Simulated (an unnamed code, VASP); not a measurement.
**One calculation of In4Sb3As, two programs**

```
In Sb As
1.0
     6.39296    0.00000    0.00000
     0.00000    6.39296    0.00000
     0.00000    0.00000    6.39296
In Sb As
4 3 1
Direct
  0.24142 0.75858 0.24142
  0.24142 0.24142 0.75858
  0.75858 0.75858 0.75858
  0.75858 0.24142 0.24142
  0.00000 0.50000 0.50000
  0.50000 0.50000 0.00000
  0.50000 0.00000 0.50000
  0.00000 0.00000 0.00000
```

Alike in both runs: functional PBE; k mesh 6 × 6 × 6; occupations gaussian, width 0.1 eV; no spin polarisation.

The unnamed code relaxed the structure, and its values are those at the end. VASP's run is a single point on that final structure, the one shown.

|  | VASP | unnamed code |
| --- | --- | --- |
| version | VASP 6.6.1 | unnamed code |
| potentials or method | VASP PAW PBE potentials, release 64 (In_d, Sb, As) | scalar-relativistic, plane waves, PAW |
| plane-wave cutoff (eV) | 520 | 420 |
| valence electrons in the cell | 72 | 112 |

|  | VASP | unnamed code | unnamed code less VASP |
| --- | --- | --- | --- |
| gap on the k mesh at the Fermi level (eV) | none | none | - |
| pressure (GPa) | 2.8 | 2.8 | +0.01 |
| rms of the force components (eV/Å) | 0.003 | 0.006 | +0.0028 |

A gap of «none» marks a metal or a gap that the smearing closes. The functional is the same, so the differences come from potentials, cutoffs and numerics. VASP's potentials hold 72 valence electrons a cell and the unnamed code's 112, so a difference there can come from the potentials and not from the codes. The unnamed code's warnings: stress scf threshold loose.

Spin-orbit coupling is off throughout.

Cost of the runs:

|  | unnamed code | VASP |
| --- | --- | --- |
| wall time | 10 s | not given |
| run on | 4 threads | 1 core |
| processor | Intel Xeon 6975P-C (Granite Rapids) | Intel Xeon 6975P-C (Granite Rapids) |
| launch command | `dft run input.yaml --threads 4 --pin off --max-ram 8192MiB --backend cpu --events-out ev --progress --plain --runs-dir out` | `mpirun -np 1 vasp_std > vasp.out` |

Each time is that of a single run on a host shared with other jobs, which can slow it. The unnamed code's time covers its whole relaxation, of 2 steps. The unnamed code was a development build.
